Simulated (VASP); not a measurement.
## Fe3N2: single point with PBE

Crystal: Fe3N2.

```xyz
5
Lattice="3.5217 0.0000 0.0000 0.0000 2.7660 2.7530 0.0000 -2.7660 2.7530" Properties=species:S:1:pos:R:3 pbc="T T T"
Fe    1.7609    1.1689    1.7029
Fe    1.7609   -1.1689    1.7029
Fe    0.0000    0.0000    3.1658
N     0.0000    1.3596    4.3324
N     0.0000   -1.3596    4.3324
```

The cell was generated, and may not be a known phase.

```
Program                : VASP 6.6.1
Task                   : single point
Functional             : PBE
Potentials or basis    : VASP PAW PBE potentials, release 64 (Fe, N)
Cutoff                 : 600 eV
k mesh                 : 3 × 3 × 3
Occupations            : gaussian, width 0.15 eV
Spin                   : collinear spin, ferromagnetic start
Starting moments       : [4.0, 4.0, 4.0, 0.0, 0.0] μB
Dipole correction      : no
Further INCAR settings : ALGO = Normal; EDIFF = 1e-06; NBANDS = 29
```

```yaml
Pressure: 1.1 GPa
Largest_force: 0.149 eV/Å
Net_moment: 2.07 μB per cell
Site_moments: Fe +1.68, -1.10 (each value once); N -0.09 μB
Valence_electrons_inside_the_program's_atomic_spheres: Fe 7.50, 7.57 (each value once); N 3.70
```

Forces in eV/Å, atoms in the order of the input:
```
Fe   0.000 -0.060  0.024
Fe   0.000  0.060  0.024
Fe   0.000  0.000 -0.149
N    0.000  0.032  0.051
N    0.000 -0.032  0.051
```

Stress tensor (GPa, compression positive):
```
2.29 0.00 0.00
0.00 0.37 0.00
0.00 0.00 0.77
```

Levels at points of the mesh, in eV from the Fermi level:
Spin up:
```
           k point  band 16  band 17  band 18  band 19  band 20  band 21
(0.00, 0.00, 0.00)    -0.54    -0.47    -0.21     0.27     0.32     0.48
```
Spin down:
```tsv
k point	band 12	band 13	band 14	band 15	band 16	band 17	band 18	band 19	band 20	band 21
(0.00, 0.00, 0.00)	-1.77	-1.21	-0.55	-0.42	0.00	0.02	0.09	0.63	1.16	1.20
```

Wall time 47 s on 1 thread of Intel Xeon 8481C (shared host), peak memory 0.2 GiB.

Caveat: the k points lie up to 0.59 Å⁻¹ apart; the run started ferromagnetic, and an antiferromagnetic order may lie lower in energy. With open d or f shells a metallic result of PBE can be an artefact of self-interaction; +U or a hybrid may open a gap.
